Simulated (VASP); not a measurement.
A run of VASP 6.6.1:

INCAR

```
ALGO = Normal ; EDIFF = 1E-6
ENCUT = 500 ; GGA = PE
GGA_COMPAT = False ; ISIF = 2
ISMEAR = 0 ; LASPH = True
LCHARG = False ; LREAL = False
LWAVE = False ; NBANDS = 16
NELM = 120 ; PREC = Accurate
SIGMA = 0.02
```

Contents of KPOINTS:

```
k-points
0
Gamma
  12 12 12
```

POSCAR

```
ZnSe
1.0
    0.0000000000      2.8338000000      2.8338000000
    2.8338000000      0.0000000000      2.8338000000
    2.8338000000      2.8338000000      0.0000000000
Zn Se
1 1
Direct
    0.0000000000      0.0000000000      0.0000000000
    0.2500000000      0.2500000000      0.2500000000
```

Potentials or basis: VASP PAW PBE potentials, release 64 (Zn, Se).

The run is started by

```sh
$ cat potpaw_PBE.64/Zn/POTCAR potpaw_PBE.64/Se/POTCAR > POTCAR
$ mpirun -np 1 vasp_std > vasp.out
```

Hardware: 1 thread of Intel Xeon 8481C, with other jobs on the host.

Q: Estimate the wall time of this run.

A: Wall time 44 s on 1 thread of Intel Xeon 8481C, with other jobs on the host, peak memory 0.2 GiB. Counts: scf iterations 13, k points 72.
